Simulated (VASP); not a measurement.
# B16As15 (a cell with a defect) in VASP: settings compared

B16As15 (a cell with a defect) is run at these levels: r2SCAN, LDA, PBE; tasks: single point.

All numbers are computed with VASP 6.6.1; they aren't measurements. Logs are shortened: lines on timing, memory, paths and dates and some standing lists are left out, and cuts for length are marked.

## (1) The cell of the first run

The cell holds a defect, 31 atoms: a = 8.330 Å, b = 8.330 Å, c = 8.330 Å, α = 109.47°, β = 109.47°, γ = 109.47°.

## (2) Single point, r2SCAN

The input, POSCAR:

```
B16As15
1.0
   -4.8093417967      4.8093417967     -4.8093417967
    4.8093417967      4.8093417967      4.8093417967
    4.8093417967     -4.8093417967     -4.8093417967
B As
16 15
Direct
   -0.0000456006     -0.0022624863      0.7504925942
    0.0032456187      0.2498444463      0.4999414129
   -0.0000053733      0.5005116596      0.2478290561
    0.0068279826      0.7661822149      0.0162511354
    0.2517280255      0.0015126218      0.5026805697
    0.2516890517      0.2525840770      0.2514592044
    0.2461126915      0.4986521091     -0.0000692801
    0.2461143975      0.7498698961      0.7486403335
    0.4946481840     -0.0044217641      0.2456240106
    0.4978066837      0.2493338670     -0.0033971195
    0.4903883240      0.5082188558      0.7582596221
    0.4977679478      0.7465265540      0.4994271993
    0.7489629344      0.0036162204     -0.0007568026
    0.7489153065      0.2336460507      0.7406398888
    0.7489280595      0.4905808773      0.4834881262
    0.7488755542      0.7492264322      0.2534927847
   -0.0010013390      0.0008317238      0.0014360541
   -0.0016990532      0.2477199656      0.7478117465
   -0.0016268607      0.4977540602      0.4978114610
   -0.0009815132      0.7514434123      0.2509180549
    0.2488875662     -0.0003488887      0.7496535928
    0.2603176561      0.2553648870      0.5053896359
    0.2488788127      0.4996128432      0.2496544217
    0.2374783426      0.7439589451     -0.0060184215
    0.4995345092     -0.0016581317      0.4984520616
    0.4994921547      0.2483981340      0.2484040749
    0.4987430669      0.5013044315      0.0007936815
    0.4988547971      0.7508361518      0.7514298377
    0.7488916613     -0.0004073334      0.2496086909
    0.7488992142      0.2552833246     -0.0063419576
    0.7488644454      0.7435994123      0.5052348851
```

The input, INCAR.step1:

```
SYSTEM = B16As15
PREC = Accurate
ENCUT = 460
ISMEAR = -1
SIGMA = 0.01
LREAL = Auto
LASPH = .TRUE.
NELM = 120
NELECT = 124.0
NBANDS = 82
GGA = PE
ALGO = Normal
EDIFF = 1E-5
LWAVE = .TRUE.
LCHARG = .FALSE.
GGA_COMPAT = .FALSE.
```

The input, INCAR.step2:

```
SYSTEM = B16As15
PREC = Accurate
ENCUT = 460
EDIFF = 1E-6
ISMEAR = -1
SIGMA = 0.01
LREAL = Auto
LASPH = .TRUE.
NELM = 120
ALGO = Normal
ISIF = 2
LWAVE = .FALSE.
LCHARG = .FALSE.
METAGGA = R2SCAN
LMIXTAU = .TRUE.
NELECT = 124.0
NBANDS = 82
ISTART = 1
GGA_COMPAT = .FALSE.
```

The input, KPOINTS:

```
Automatic mesh
0
Gamma
  1 1 1
  0.25 0.25 0.25
```

Potentials or basis: VASP PAW PBE potentials, release 64 (B, As).

Started as:

```bash
> cat potpaw_PBE.64/B/POTCAR potpaw_PBE.64/As/POTCAR > POTCAR
> cp INCAR.step1 INCAR
> mpirun -np 1 vasp_std > vasp.out
> cp INCAR.step2 INCAR
> mpirun -np 1 vasp_std > vasp.out
```

OUTCAR:

```text
SYSTEM = B16As15
   PREC = Accurate
   ENCUT = 460
   EDIFF = 1E-6
   ISMEAR = -1
   LREAL = Auto
   LASPH = .TRUE.
   NELM = 120
   ISIF = 2
   METAGGA = R2SCAN
   NELECT = 124.0
   ISTART = 1

 ion  position               nearest neighbor table
   1  1.000  0.998  0.750-  21 2.07  17 2.08  31 2.08  18 2.09
   2  0.003  0.250  0.500-  18 2.08  19 2.08  29 2.10  22 2.11
   3  1.000  0.501  0.248-  23 2.07  20 2.08  30 2.08  19 2.09
   4  0.007  0.766  0.016-  20 2.02  17 2.02  24 2.05
   5  0.252  0.002  0.503-  21 2.07  22 2.08  25 2.08  20 2.10
   6  0.252  0.253  0.251-  23 2.07  22 2.08  26 2.08  17 2.09
   7  0.246  0.499  1.000-  23 2.07  24 2.08  18 2.09  27 2.09
   8  0.246  0.750  0.749-  21 2.07  19 2.08  24 2.08  28 2.09
   9  0.495  0.996  0.246-  26 2.09  25 2.09  29 2.10  24 2.11
  10  0.498  0.249  0.997-  21 2.07  30 2.08  27 2.08  26 2.10
  11  0.490  0.508  0.758-  27 2.02  28 2.02  22 2.05
  12  0.498  0.747  0.499-  23 2.07  28 2.08  31 2.08  25 2.10
  13  0.749  0.004  0.999-  17 2.08  28 2.08  29 2.10  30 2.11
  14  0.749  0.234  0.741-  25 2.02  18 2.02  30 2.05
  15  0.749  0.491  0.483-  26 2.02  19 2.02  31 2.05
  16  0.749  0.749  0.253-  27 2.08  20 2.08  29 2.10  31 2.11
  17  0.999  0.001  0.001-   4 2.02   1 2.08  13 2.08   6 2.09
  18  0.998  0.248  0.748-  14 2.02   2 2.08   7 2.09   1 2.09
  19  0.998  0.498  0.498-  15 2.02   8 2.08   2 2.08   3 2.09
  20  0.999  0.751  0.251-   4 2.02   3 2.08  16 2.08   5 2.10
  21  0.249  1.000  0.750-  10 2.07   8 2.07   5 2.07   1 2.07
[... 8 lines left out ...]
  30  0.749  0.255  0.994-  14 2.05  10 2.08   3 2.08  13 2.11
  31  0.749  0.744  0.505-  15 2.05  12 2.08   1 2.08  16 2.11

  LATTYP: Found a body centered cubic cell.
 ALAT       =     9.6186835934

  Lattice vectors:

 A1 = (  -4.8093417967,   4.8093417967,  -4.8093417967)
 A2 = (   4.8093417967,   4.8093417967,   4.8093417967)
 A3 = (   4.8093417967,  -4.8093417967,  -4.8093417967)

Analysis of symmetry for initial positions (statically):
=====================================================================
 Subroutine PRICEL returns:
 Original cell was already a primitive cell.

 Routine SETGRP: Setting up the symmetry group for a
 body centered cubic supercell.

 Subroutine GETGRP returns: Found  1 space group operations
 (whereof  1 operations were pure point group operations)
 out of a pool of 48 trial point group operations.

The static configuration has the point symmetry C_1 .

Analysis of symmetry for dynamics (positions and initial velocities):
=====================================================================
 Subroutine PRICEL returns:
 Original cell was already a primitive cell.

 Routine SETGRP: Setting up the symmetry group for a
 body centered cubic supercell.

 Subroutine GETGRP returns: Found  1 space group operations
 (whereof  1 operations were pure point group operations)
 out of a pool of 48 trial point group operations.

The dynamic configuration has the point symmetry C_1 .

 Subroutine INISYM returns: Found  1 space group operations
 (whereof  1 operations are pure point group operations),
 and found     1 'primitive' translations

----------------------------------------------------------------------------------------

                                     Primitive cell

  volume of cell :     444.9558

  direct lattice vectors                    reciprocal lattice vectors
    -4.809341797  4.809341797 -4.809341797     0.000000000  0.103964330 -0.103964330
     4.809341797  4.809341797  4.809341797     0.103964330  0.103964330  0.000000000
     4.809341797 -4.809341797 -4.809341797     0.103964330  0.000000000 -0.103964330

  length of vectors
     8.330024343  8.330024343  8.330024343     0.147027766  0.147027766  0.147027766

  position of ions in fractional coordinates (direct lattice)
     0.999954399  0.997737514  0.750492594
     0.003245619  0.249844446  0.499941413
     0.999994627  0.500511660  0.247829056
     0.006827983  0.766182215  0.016251135
     0.251728026  0.001512622  0.502680570
[... 50 lines left out ...]
   TEBEG  =    0.0;   TEEND  =   0.0 temperature during run
   PSTRESS=    0.0 pullay stress
   NELECT =     124.0000    total number of electrons
   NUPDOWN=      -1.0000    fix difference up-down
   EMIN   =  10.00;   EMAX   =-10.00  energy-range for DOS
   EFERMI =   0.00;   METHOD = LEGACY
   ISMEAR =    -1;   SIGMA  =   0.01  broadening in eV -4-tet -1-fermi 0-gaus
   EFERMI_NEDOS =   21; number of points for ismear=-14 and -15
   IALGO  =     38    algorithm
   IMIX   =      4    mixing-type and parameters
     AMIX     =   0.40;   BMIX     =  1.00
     AMIX_MAG =   1.60;   BMIX_MAG =  1.00
  volume/ion in A,a.u.               =      14.35        96.86
  Fermi-wavevector in a.u.,A,eV,Ry     =   1.069325  2.020731 15.557665  1.143456
  Thomas-Fermi vector in A             =   2.205001
   LORBIT       =      0    0 simple, 1 ext, 2 COOP (PROOUT), +10 PAW based schemes
   METAGGA = R2SCAN    functional components
   LHFCALC =     F    Hartree Fock is set to
   AEXX    =    0.0000 exact exchange contribution
   IVDW    =     0    specifies the selected vdW correction
   LEPSILON=     F    determine dielectric tensor
   LRPA    =     F    only Hartree local field effects (RPA)
 non-spin polarized calculation
  energy-cutoff  :      460.00
  volume of cell :      444.96
 maximum number of plane-waves:      9976
 NGX is ok and might be reduce to    60
   NGX = 29   NGY = 29   NGZ = 29

 number of electron     124.0000009 magnetization

 Free energy of the ion-electron system (eV)
  ---------------------------------------------------
  ext. energy  EPLUGINS =         0.00000000
  ---------------------------------------------------
  free energy    TOTEN  =      -327.06874140 eV

  energy without entropy =     -327.06864978  energy(sigma->0) =     -327.06869559

 E-fermi :   6.6571     XC(G=0): -10.8523

 val. band max:        6.5736291065   @ k =   0.2500   0.2500   0.2500
 cond. band min:       6.7465960401   @ k =   0.2500   0.2500   0.2500
 fundamental gap:      0.1729669337
 Fermi energy:         6.6571321514

 k-point     1 :       0.2500    0.2500    0.2500
  band No.  band energies     occupation
      1      -9.6830      2.00000
      2      -9.6817      2.00000
      3      -9.6210      2.00000
      4      -9.2303      2.00000
      5      -7.4007      2.00000
      6      -7.3999      2.00000
[... 66 lines left out ...]
     73       8.2525      0.00000
     74       8.2895      0.00000
 [bands above 74 left out]

------------------------ aborting loop because EDIFF is reached ----------------------------------------

  FORCE on cell =-STRESS in cart. coord.  units (eV):
  Direction    XX          YY          ZZ          XY          YZ          ZX
  --------------------------------------------------------------------------------------
  -------------------------------------------------------------------------------------
  Total       10.7861923     -1.7841372     -1.7838588     -0.0087113     -0.1137281     -0.0035335
  in kB       38.8384437     -6.4242422     -6.4232398     -0.0313673     -0.4095070     -0.0127231
  external PRESSURE =       8.6636539 kB  Pullay stress =       0.0000000 kB

 VOLUME and BASIS-vectors are now :
 -----------------------------------------------------------------------------
  energy-cutoff  :      460.00
  volume of cell :      444.96
      direct lattice vectors                 reciprocal lattice vectors
    -4.809341797  4.809341797 -4.809341797     0.000000000  0.103964330 -0.103964330
     4.809341797  4.809341797  4.809341797     0.103964330  0.103964330  0.000000000
     4.809341797 -4.809341797 -4.809341797     0.103964330  0.000000000 -0.103964330

 POSITION                                       TOTAL-FORCE (eV/Angst)
 -----------------------------------------------------------------------------------
      3.59871      5.99821     -3.62004        -0.011087      0.005674     -0.014193
      3.59037     -1.18719     -1.21841         0.005899     -0.013650      0.017645
     -1.21029      6.02455     -3.59408        -0.012504      0.011677     -0.005808
      3.73015      3.63951      3.57384         0.049915      0.031217     -0.028417
      1.21419     -1.19964     -3.62093         0.002706     -0.011601     -0.009816
      1.21366      1.21587     -1.20505         0.009925      0.008590      0.011370
[... 23 lines left out ...]
      2.40487      0.05062     -7.15281        -0.012999      0.008684      0.004921
      2.40453      4.74792     -2.45517        -0.013714     -0.005099     -0.007902
 -----------------------------------------------------------------------------------
    total drift:                               -0.004056      0.012744     -0.014749

  FREE ENERGIE OF THE ION-ELECTRON SYSTEM (eV)
  ---------------------------------------------------
  free  energy   TOTEN  =      -327.0687413958 eV

  energy  without entropy=     -327.0686497763  energy(sigma->0) =     -327.06869559
```

It took 5 min on 1 thread of Intel Xeon 8481C, shared host; peak memory 0.53 GiB.

Results:

```
Free energy   : -327.0687 eV
Largest force : 0.078 eV/Å
```

Forces on the atoms (eV/Å):
```
B   -0.011  0.006 -0.014
B    0.006 -0.014  0.018
B   -0.013  0.012 -0.006
B    0.050  0.031 -0.028
B    0.003 -0.012 -0.010
B    0.010  0.009  0.011
B    0.004 -0.008 -0.002
B    0.009  0.005  0.004
B    0.011  0.011 -0.011
B    0.001 -0.011  0.013
B    0.046 -0.017  0.019
B   -0.006 -0.005  0.012
B   -0.004 -0.020 -0.016
B   -0.056 -0.039 -0.037
B   -0.048  0.036  0.036
B   -0.005  0.011  0.012
As  -0.016 -0.012 -0.023
As   0.025 -0.015  0.012
As   0.021 -0.013  0.022
As  -0.015  0.023  0.013
As  -0.004  0.000  0.001
As   0.013 -0.001  0.001
As   0.000 -0.004 -0.004
As   0.014 -0.006  0.006
As   0.017  0.015 -0.018
As   0.009  0.022 -0.016
As  -0.015  0.013  0.018
As  -0.016 -0.025 -0.008
As  -0.004  0.006 -0.002
As  -0.013  0.009  0.005
As  -0.014 -0.005 -0.008
```

Caveat: the k points lie up to 0.92 Å⁻¹ apart, too coarse for converged energies, forces and pressures; the cell carries a net charge on a neutralising background, which shifts energy and pressure; the cell is charged against a uniform background, so pressure and absolute levels hang on convention; the PAW data sets were made with another functional, which shifts forces and pressure a little.

## (3) Single point, LDA

The input, INCAR:

```
PREC = Accurate
ENCUT = 420
EDIFF = 1E-6
ISMEAR = -1
SIGMA = 0.01
LREAL = Auto
LASPH = True
NELM = 120
ALGO = Normal
ISIF = 2
LWAVE = False
LCHARG = False
GGA = CA
NBANDS = 82
NELECT = 122.0
GGA_COMPAT = False
```

KPOINTS is that of step 2.

The input, POSCAR:

```
B16As15
1.0
   -4.8093417967      4.8093417967     -4.8093417967
    4.8093417967      4.8093417967      4.8093417967
    4.8093417967     -4.8093417967     -4.8093417967
B As
16 15
Direct
    0.0008112728      0.0005124035      0.7506878752
   -0.0007958415      0.2505542218      0.5001318004
    0.0007934128      0.5010957821      0.2500676961
    0.0218040917      0.7726071078      0.0221738384
    0.2508106515      0.0016200444      0.5017453639
    0.2508097907      0.2521695025      0.2512010952
    0.2497333151      0.5011068977      0.0011981773
    0.2497442751      0.7516139716      0.7506707219
    0.5013274466      0.0015891460      0.2511609288
    0.4997387816      0.2505438470     -0.0004674312
    0.4786376215      0.5011416289      0.7507279885
    0.4997355758      0.7499587095      0.5001458576
    0.7503107300      0.0005281420      0.0012277586
    0.7503014164      0.2292806650      0.7506814675
    0.7502815814      0.5010744987      0.4788231022
    0.7503005974      0.7516247914      0.2500947655
   -0.0019860074     -0.0002650823     -0.0015851751
    0.0012424559      0.2533400663      0.7506778472
    0.0012375960      0.5010923754      0.5029148616
   -0.0019968620      0.7488214107      0.2492920548
    0.2502628126      0.0010727926      0.7506528527
    0.2516574714      0.2501728062      0.4997538640
    0.2502553850      0.5010734072      0.2506436552
    0.2489045503      0.7488005844     -0.0016324330
    0.4993178303      0.0023889708      0.4997034735
    0.4993240612      0.2501198585      0.2519450913
    0.5025581026      0.5011025596      0.0016105181
    0.5025611724      0.7520363772      0.7507066249
    0.7502914455      0.0010636287      0.2506450176
    0.7502778912      0.2533156918      0.0016066949
    0.7502955511      0.7520375672      0.5029182441
```

Potentials or basis: VASP PAW LDA potentials, release 64 (B, As).

Started as:

```bash
> cat potpaw_LDA.64/B/POTCAR potpaw_LDA.64/As/POTCAR > POTCAR
> mpirun -np 1 vasp_std > vasp.out
```

Wall time 65 s (1 thread of Intel Xeon 8481C, shared host); peak memory 0.32 GiB.

Results (log left out):

| Quantity | Value |
| --- | --- |
| Free energy | -199.9385 eV |
| Largest force | 0.144 eV/Å |

Forces on the atoms (eV/Å):
```
B   -0.004 -0.002 -0.003
B    0.002 -0.004  0.003
B   -0.004  0.002  0.001
B    0.084  0.083 -0.083
B    0.002  0.006 -0.003
B    0.001  0.004 -0.007
B    0.002 -0.005  0.003
B    0.003 -0.004  0.005
B    0.005  0.005 -0.006
B   -0.003  0.003  0.002
B    0.076 -0.083  0.083
B   -0.004 -0.001 -0.002
B   -0.005 -0.003 -0.001
B   -0.081 -0.080 -0.077
B   -0.079  0.080  0.079
B   -0.004  0.001  0.003
As   0.009  0.012 -0.001
As  -0.018 -0.015 -0.011
As  -0.015  0.009  0.010
As   0.010  0.003 -0.010
As   0.013  0.004  0.000
As   0.006 -0.007  0.008
As   0.014  0.006  0.000
As   0.000  0.006 -0.006
As  -0.015 -0.012 -0.017
As  -0.011  0.009  0.009
As   0.012 -0.011  0.005
As   0.009 -0.005  0.016
As   0.018  0.004  0.000
As  -0.011 -0.014 -0.012
As  -0.012  0.009  0.015
```

Levels at points of the mesh, in eV from the Fermi level:
```
           k point  band 58  band 59  band 60  band 61  band 62  band 63  band 64  band 65
(0.25, 0.25, 0.25)    -0.48    -0.48    -0.48    -0.26     1.68     1.68     1.68     3.01
```

Caveat: the k points lie up to 0.92 Å⁻¹ apart, too coarse for converged energies, forces and pressures; the cell carries a net charge on a neutralising background, which shifts energy and pressure; the cell is charged against a uniform background, so pressure and absolute levels hang on convention.

## (4) Single point, PBE

The input, INCAR:

```
SYSTEM = B16As15
ALGO = Normal
EDIFF = 1E-6
ENCUT = 420
GGA = PE
GGA_COMPAT = .FALSE.
ISIF = 2
ISMEAR = -1
LASPH = .TRUE.
LCHARG = .FALSE.
LREAL = Auto
LWAVE = .FALSE.
NBANDS = 82
NELECT = 120.0
NELM = 120
PREC = Accurate
SIGMA = 0.01
```

The input, KPOINTS:

```
k-points
0
G
  1 1 1
  0 0 0
```

The input, POSCAR:

```
B16As15
1.0
   -4.8093417967      4.8093417967     -4.8093417967
    4.8093417967      4.8093417967      4.8093417967
    4.8093417967     -4.8093417967     -4.8093417967
B As
16 15
Direct
    0.0019336910     -0.0016941533      0.7502471807
   -0.0047948333      0.2486588297      0.4981357449
    0.0018571653      0.5007074820      0.2478900782
    0.0536585515      0.8046931715      0.0542002618
    0.2521350410      0.0031315762      0.5047353472
    0.2522754999      0.2554686963      0.2527817133
    0.2472423646      0.5007497257      0.0024260081
    0.2473210338      0.7528068502      0.7502562322
    0.5043708053      0.0032253211      0.2526556165
    0.4976440304      0.2486174772     -0.0043418173
    0.4459740206      0.5007542590      0.7502831612
    0.4977238264      0.7463413653      0.4982050872
    0.7497833746     -0.0017139380      0.0024209299
    0.7497563450      0.1969600160      0.7502402846
    0.7497174575      0.5007367109      0.4466337259
    0.7497133991      0.7528478849      0.2478700085
   -0.0007823442      0.0040766680     -0.0003070536
    0.0035975119      0.2512847687      0.7502566351
    0.0035449332      0.5007199937      0.5008375680
   -0.0010051698      0.7500142109      0.2533880751
    0.2498056398      0.0007036282      0.7502493394
    0.2465020823      0.2469105424      0.4963992459
    0.2497680176      0.5008797552      0.2503538824
    0.2530256919      0.7501517482     -0.0003188574
    0.4959186008     -0.0023709592      0.4963755865
    0.4959095913      0.2469153075      0.2469283470
    0.5002753634      0.5007543799      0.0041299363
    0.5004377234      0.7545959176      0.7502742005
    0.7497975968      0.0007352155      0.2502982593
    0.7497633183      0.2512878241      0.0040958596
    0.7497731859      0.7545887539      0.5008483570
```

Potentials or basis: VASP PAW PBE potentials, release 64 (B, As).

Started as:

```bash
> cat potpaw_PBE.64/B/POTCAR potpaw_PBE.64/As/POTCAR > POTCAR
> mpirun -np 1 vasp_gam > vasp.out
```

Wall time 1.9 min (1 thread of Intel Xeon 8481C, shared host); peak memory 0.38 GiB.

It converged, with:

* Free energy: -185.3288 eV
* Largest force: 0.309 eV/Å

Forces in eV/Å, atoms in the order of the input:
```
B    0.140 -0.026  0.134
B    0.025  0.135 -0.146
B    0.138 -0.133  0.030
B   -0.183 -0.176  0.177
B   -0.136  0.021  0.138
B   -0.145 -0.142 -0.024
B   -0.138  0.138  0.020
B   -0.138 -0.020 -0.141
B    0.026 -0.141  0.138
B    0.143  0.027 -0.141
B   -0.177  0.174 -0.176
B    0.142  0.139 -0.025
B   -0.023  0.139  0.136
B    0.177  0.173  0.174
B    0.170 -0.169 -0.173
B   -0.027 -0.136 -0.136
As  -0.036 -0.031 -0.101
As   0.034 -0.095  0.041
As   0.034 -0.043  0.102
As  -0.034  0.104  0.022
As   0.009  0.002  0.012
As   0.098  0.035 -0.040
As   0.007  0.003  0.003
As   0.100 -0.037  0.034
As   0.030  0.035 -0.099
As   0.035  0.096 -0.042
As  -0.043  0.035  0.103
As  -0.037 -0.104 -0.028
As   0.012  0.003  0.009
As  -0.103  0.036  0.038
As  -0.100 -0.039 -0.039
```

Levels at points of the mesh, in eV from the Fermi level:
| k point | band 57 | band 58 | band 59 | band 60 | band 61 | band 62 | band 63 | band 64 |
| --- | --- | --- | --- | --- | --- | --- | --- | --- |
| (0.00, 0.00, 0.00) | -1.02 | -0.02 | -0.02 | -0.02 | 0.00 | 2.11 | 2.11 | 2.11 |

Caveat: the k points lie up to 0.92 Å⁻¹ apart, too coarse for converged energies, forces and pressures; the cell carries a net charge on a neutralising background, which shifts energy and pressure; the cell is charged against a uniform background, so pressure and absolute levels hang on convention.
